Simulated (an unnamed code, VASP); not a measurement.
AlGaN2 in VASP and in the unnamed code

POSCAR

```
AlGaN2
1.0
    3.1346196861      0.0000000000      0.0000000000
    0.0000000000      6.2702748783      0.0000000000
    0.0000000000      0.0000000000      4.4328902441
Al N Ga
2 4 2
Direct
    0.0000000000      0.6221819137     -0.0005149541
    0.5000000000      0.3778180863      0.4994850459
    0.5000000000      0.6183183241      0.7581730525
    0.0000000000      0.3816816759      0.2581730525
    0.5000000000      0.1310043333      0.7417987144
    0.0000000000      0.8689956667      0.2417987144
    0.0000000000      0.1277942226      0.0005431872
    0.5000000000      0.8722057774      0.5005431872
```

The input INCAR.step1:

```
ALGO = Normal
EDIFF = 1E-5
ENCUT = 660
GGA = PE
GGA_COMPAT = False
ISMEAR = 0
LASPH = True
LCHARG = False
LREAL = False
LWAVE = True
NBANDS = 36
NELM = 120
PREC = Accurate
SIGMA = 0.01
```

File INCAR.step2:

```
ALGO = Normal
EDIFF = 1E-6
ENCUT = 660
GGA_COMPAT = False
ISIF = 2
ISMEAR = 0
ISTART = 1
LASPH = True
LCHARG = False
LMIXTAU = True
LREAL = False
LWAVE = False
METAGGA = R2SCAN
NBANDS = 36
NELM = 120
PREC = Accurate
SIGMA = 0.01
```

The input KPOINTS:

```
k-points
0
Gamma
  8 4 6
```

Input for the unnamed code:

```yaml
crystal:
  lattice:
    - [3.1346196861, 0.0, 0.0]
    - [0.0, 6.2702748783, 0.0]
    - [0.0, 0.0, 4.4328902441]
  atoms:
    - { symbol: Al, position: [0.0, 0.6221819137, -0.0005149541] }
    - { symbol: "N", position: [0.5, 0.6183183241, 0.7581730525] }
    - { symbol: Al, position: [0.5, 0.3778180863, 0.4994850459] }
    - { symbol: "N", position: [0.0, 0.3816816759, 0.2581730525] }
    - { symbol: Ga, position: [0.0, 0.1277942226, 0.0005431872] }
    - { symbol: "N", position: [0.5, 0.1310043333, 0.7417987144] }
    - { symbol: Ga, position: [0.5, 0.8722057774, 0.5005431872] }
    - { symbol: "N", position: [0.0, 0.8689956667, 0.2417987144] }
kpoints:
  mp_grid: { grid: [8, 4, 6] }
  band_path:
    path:
      - [0.0, 0.0, 0.0]
      - [0.5, 0.0, 0.0]
      - [0.5, 0.5, 0.0]
      - [0.0, 0.5, 0.0]
      - [0.0, 0.0, 0.5]
      - [0.5, 0.0, 0.5]
      - [0.5, 0.5, 0.5]
      - [0.0, 0.5, 0.5]
    npoints: 1
hamiltonian:
  xc: r2scan
scf:
  occupations: { method: fixed }
  n_extra_bands: 6
output:
  forces: true
  stress: true
  eigenvalues: true
  write_density: true
  write_potential: true
  elf: true
  volumetric_format: npy
```

Alike in both runs: task single point; functional r2SCAN; k mesh 8 × 4 × 6; no spin polarisation.

|  | VASP | unnamed code |
| --- | --- | --- |
| version | VASP 6.6.1 | unnamed code |
| potentials or method | VASP PAW PBE potentials, release 64 (Al, N, Ga_d) | plane waves, PAW |
| plane-wave cutoff (eV) | 660 | 500 |
| occupations | gaussian, width 0.01 eV | fixed |
| valence electrons in the cell | 52 | 52 |

The unnamed code gave:

| Quantity | Value |
| --- | --- |
| gap on the k mesh at the Fermi level (eV) | 3.23 |
| pressure (GPa) | 0.0 |
| rms of the force components (eV/Å) | 0.001 |

Q: Estimate VASP's values.

A: gap on the k mesh at the Fermi level (eV): 3.24; pressure (GPa): 0.4; rms of the force components (eV/Å): 0.032.

VASP's potentials were made for PBE, not for r2SCAN.

Run times:

- unnamed code: 11 s of wall time on 4 threads of an Arm Neoverse V2, started by `dft run input.yaml --threads 4 --pin off --max-ram 6451MiB --backend cpu --events-out ev --progress --plain --runs-dir out`.

Each time is that of a single run on a host shared with other jobs, which can slow it. A time includes anything else that the run computed. The unnamed code was a development build. These times show the scale of the cost.
